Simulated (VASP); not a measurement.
ScAl3N4:

```
Sc Al N
1.0
     4.85601    0.00000    0.00000
     0.00000    4.85601    0.00000
     0.00000    0.00000    4.85601
Sc Al N
1 3 4
Direct
  0.00000 0.00000 0.00000
  0.00000 0.00000 0.50000
  0.00000 0.50000 0.00000
  0.50000 0.00000 0.00000
  0.74905 0.74905 0.25095
  0.74905 0.25095 0.74905
  0.25095 0.74905 0.74905
  0.25095 0.25095 0.25095
```

The cell was generated, and may not be a known phase.

```yaml
Program: VASP 6.6.1
Task: relaxation of cell and atoms
Functional: PBE
Potentials_or_basis: VASP PAW PBE potentials, release 64 (Sc_sv, Al, N)
Cutoff: 600 eV
k_mesh: 3 × 3 × 3
Occupations: gaussian, width 0.15 eV
Spin: no spin polarisation
```

At the start: pressure -3.4 GPa; volume 14.31 Å³/atom.

**Question.** How do energy, volume and symmetry change on relaxing?

**Answer.** Over 8 steps the energy falls by 172.5 meV/atom and the volume is 15.23 Å³/atom (+6.4 %); space group P-43m (No. 215, to 0.1 Å) before and after.

The path:
| step | energy change (eV) | largest force (eV/Å) | pressure (GPa) | volume (Å³) |
| --- | --- | --- | --- | --- |
| 1 | 0.0000 | 3.4523 | -3.36 | 114.51 |
| 2 | -0.9837 | 0.6678 | 12.13 | 109.60 |
| 3 | -1.0593 | 0.4062 | 8.18 | 110.56 |
| 4 | -1.3752 | 0.0844 | 1.18 | 120.57 |
| 5 | -1.3785 | 0.1462 | 0.47 | 121.83 |
| 6 | -1.3784 | 0.1347 | 0.60 | 121.60 |
| 7 | -1.3782 | 0.1575 | -0.41 | 122.07 |
| 8 | -1.3800 | 0.0084 | 0.11 | 121.83 |

Final structure:
```
CELL_PARAMETERS angstrom
4.95731 0.00000 0.00000
0.00000 4.95731 0.00000
0.00000 0.00000 4.95731
ATOMIC_POSITIONS crystal
Sc 0.00000 0.00000 0.00000
Al 0.00000 0.00000 0.50000
Al 0.00000 0.50000 0.00000
Al 0.50000 0.00000 0.00000
N 0.77198 0.77198 0.22802
N 0.77198 0.22802 0.77198
N 0.22802 0.77198 0.77198
N 0.22802 0.22802 0.22802
```

Caveat: the k points lie up to 0.42 Å⁻¹ apart in the final cell.

Time and hardware: the PBE cell relaxation behind this (8 atoms in its input) took 3.1 min of wall time on one MPI rank of Intel Xeon 8481C. The command was `mpirun -np 1 vasp_std > vasp.out`. The host was shared with other jobs.
